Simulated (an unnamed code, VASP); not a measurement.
# Two plane-wave programs on Zr4Ag

```xyz
5
Lattice="-2.1570 2.1570 4.1091 2.1570 -2.1570 4.1091 2.1570 2.1570 -4.1091" Properties=species:S:1:pos:R:3 pbc="T T T"
Zr    0.0000    0.0000    6.2098
Zr    0.0000    2.1570    0.0000
Zr    2.1570    0.0000    0.0000
Zr    0.0000    0.0000    2.0085
Ag    0.0000    0.0000    0.0000
```

Change from the starting cell: species swapped into the SnF4 type (I4/mmm, No. 139).

Alike in both runs: task relaxation of cell and atoms; functional PBE; k mesh 5 × 5 × 5; occupations gaussian, width 0.2 eV; no spin polarisation.

|  | VASP | unnamed code |
| --- | --- | --- |
| version | VASP 6.6.1 | unnamed code |
| potentials or method | VASP PAW PBE potentials, release 64 (Zr_sv, Ag), cutoff 600 eV | scalar-relativistic, plane waves, PAW |
| valence electrons in the cell | 59 | 67 |

The unnamed code gave:

| Quantity | Value |
| --- | --- |
| gap on the k mesh at the Fermi level, each at its own relaxed structure (eV) | none |
| relaxed volume (Å³/atom) | 24.62 |
| relaxed cell length with the largest relative difference (Å) | 5.679 |

Question: Estimate VASP's values.

Answer: gap on the k mesh at the Fermi level, each at its own relaxed structure (eV): none; relaxed volume (Å³/atom): 24.63; relaxed cell length with the largest relative difference (Å): 5.673.

A gap of «none» marks a metal or a gap that the smearing closes. VASP's potentials hold 59 valence electrons a cell and the unnamed code's 67, so a difference there can come from the potentials and not from the codes.

The k mesh is coarse, so the values compare programs but aren't converged. Noted on VASP's run: the volume moved by over 15 %.

Cost of the runs:

|  | VASP | unnamed code |
| --- | --- | --- |
| wall time | not given | 24 s |
| run on | 1 core | 1 thread |
| processor | Intel Xeon Platinum 8375C (Ice Lake) | Intel Xeon 6975P-C (Granite Rapids) |
| launch command | `mpirun -np 1 vasp_std > vasp.out` | `dft run input.yaml --threads 1 --pin off --max-ram 2560MiB --backend cpu --events-out ev --progress --plain --runs-dir out` |

Each run was timed once on a host shared with other jobs, which can slow it. The unnamed code's time covers its whole relaxation, of 11 steps. The unnamed code was a development build. These times show the scale of the cost.
